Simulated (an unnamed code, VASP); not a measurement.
**SnO2 in VASP and in the unnamed code**

INCAR

```
SYSTEM = SnO2
  PREC = Accurate
  ENCUT = 520
  EDIFF = 1E-6
  ISMEAR = 0
  SIGMA = 0.05
  LREAL = .False.
  LASPH = .True.
  NELM = 60
  ALGO = Normal
  ISIF = 2
  LWAVE = .False.
  LCHARG = .False.
  GGA = PE
  NBANDS = 35
```

File KPOINTS:

```
Automatic mesh
0
Gamma
  6 6 8
  0 0 0
```

The input POSCAR:

```
SnO2
1.0
    4.8277049966      0.0000000000      0.1267272562
    0.0000000000      4.8277049966      0.0000000000
    0.0849972622      0.0000000000      3.2379909407
Sn O
2 4
Direct
    0.0000000000      0.0000000000      0.0000000000
    0.5000000000      0.5000000000      0.5000000000
    0.3066050867      0.3066050867      0.0000000000
    0.1933949133      0.8066050867      0.5000000000
    0.6933949133      0.6933949133      0.0000000000
    0.8066050867      0.1933949133      0.5000000000
```

Input for the unnamed code:

```yaml
crystal:
  lattice:
    - [4.8277049966, 0.0, 0.1267272562]
    - [0.0, 4.8277049966, 0.0]
    - [0.0849972622, 0.0, 3.2379909407]
  atoms:
    - { symbol: Sn, position: [0.0, 0.0, 0.0] }
    - { symbol: Sn, position: [0.5, 0.5, 0.5] }
    - { symbol: O, position: [0.3066050867, 0.3066050867, 0.0] }
    - { symbol: O, position: [0.1933949133, 0.8066050867, 0.5] }
    - { symbol: O, position: [0.6933949133, 0.6933949133, 0.0] }
    - { symbol: O, position: [0.8066050867, 0.1933949133, 0.5] }
basis:
  ecutwfc: 420
kpoints:
  mp_grid: { grid: [6, 6, 8] }
hamiltonian:
  xc: pbe
scf:
  occupations: { method: gaussian, width: 0.05 }
output:
  forces: true
  stress: true
  eigenvalues: true
```

Change from the starting cell: strain +0.0525 x Voigt [0, 0, 0, 0, 1, 0], atoms carried along.

Alike in both runs: task single point; functional PBE; k mesh 6 × 6 × 8; occupations gaussian, width 0.05 eV; no spin polarisation.

```csv
,VASP,unnamed code
version,VASP 6.6.1,unnamed code
potentials or method,"VASP PAW PBE potentials, release 64 (Sn_d, O)","scalar-relativistic, plane waves, PAW"
plane-wave cutoff (eV),520,420
valence electrons in the cell,52,52
```

VASP gave:

```
gap on the k mesh at the Fermi level (eV)                     : 0.68
least direct gap on the mesh (eV)                             : 0.68
pressure (GPa)                                                : 1.1
traceless stress, the component that is largest in VASP (GPa) : -5.23
rms of the force components (eV/Å)                            : 0.113
```

**Question.** What did the unnamed code give for the same quantities?

**Answer.** gap on the k mesh at the Fermi level (eV): 0.69; least direct gap on the mesh (eV): 0.69; pressure (GPa): 0.5; traceless stress, the component that is largest in VASP (GPa): -5.15; rms of the force components (eV/Å): 0.107.

Atom by atom the forces differ by 0.009 eV/Å (rms over components). The functional is the same, so the differences come from potentials, cutoffs and numerics.

How long it took:

|  | VASP | unnamed code |
| --- | --- | --- |
| wall time | not given | 15 s |
| run on | 1 core | 1 thread |
| processor | Intel Xeon 8259CL | Arm Neoverse V1 |
| launch command | `mpirun -np 1 vasp_std > vasp.out` | `dft run input.yaml --threads 1 --pin off --max-ram 2560MiB --backend cpu --events-out ev --progress --plain --runs-dir out` |

Each run was timed once on a host shared with other jobs, which can slow it. A run may also have computed things that aren't shown. The unnamed code was a development build. These times show the scale of the cost.
